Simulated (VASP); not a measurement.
A run of VASP 6.6.1 is set up as follows.

The input INCAR:

```
PREC = Accurate
ENCUT = 700
EDIFF = 1E-6
ISMEAR = -1
SIGMA = 0.02
LREAL = F
LASPH = T
NELM = 120
ALGO = Normal
ISIF = 2
LWAVE = F
LCHARG = F
GGA = PE
NBANDS = 31
GGA_COMPAT = F
```

Contents of KPOINTS:

```
Automatic mesh
0
Gamma
  8 4 6
```

The input POSCAR:

```
B4AsN3
1.0
    2.7735670013      0.0000000000      0.0000000000
    0.0000000000      5.6540691340      0.0000000000
    0.0000000000      0.0000000000      3.9200368340
N B As
3 4 1
Direct
    0.0000000000      0.2237503893      0.0022548774
    0.5000000000      0.0000000000      0.5105851031
    0.0000000000      0.7762496107      0.0022548774
    0.5000000000      0.2087939335      0.7753579722
    0.0000000000      0.0000000000      0.2674890080
    0.5000000000      0.7912060665      0.7753579722
    0.0000000000      0.5000000000      0.1666292439
    0.5000000000      0.5000000000      0.5000709457
```

Potentials or basis: VASP PAW PBE potentials, release 64 (N, B, As_d).

Run with:

```sh
$ cat potpaw_PBE.64/N/POTCAR potpaw_PBE.64/B/POTCAR potpaw_PBE.64/As_d/POTCAR > POTCAR
$ mpirun -np 1 vasp_std > vasp.out
```

Problem. Estimate the pressure.

Solution. -0.2 GPa.

Problem. Predict the band gap on the k mesh.

Solution. Zero (bands 21 and 22 overlap by 0.19 eV).

Problem. What does it give for the largest force?

Solution. 0.034 eV/Å.

Forces in eV/Å, atoms in the order of the input:
```
N    0.000  0.000  0.000
N    0.000  0.000 -0.016
N    0.000  0.000  0.000
B    0.000  0.028 -0.005
B    0.000  0.000  0.006
B    0.000 -0.028 -0.005
B    0.000  0.000  0.034
As   0.000  0.000 -0.014
```

Caveat: semilocal functionals underestimate gaps, and a narrow one can read as zero.

Timing: the PBE single point behind this (8 atoms in its input) took 3.5 min of wall time on one MPI rank of AMD EPYC 7R43 (Zen 3). The host was shared, so the time is rough.
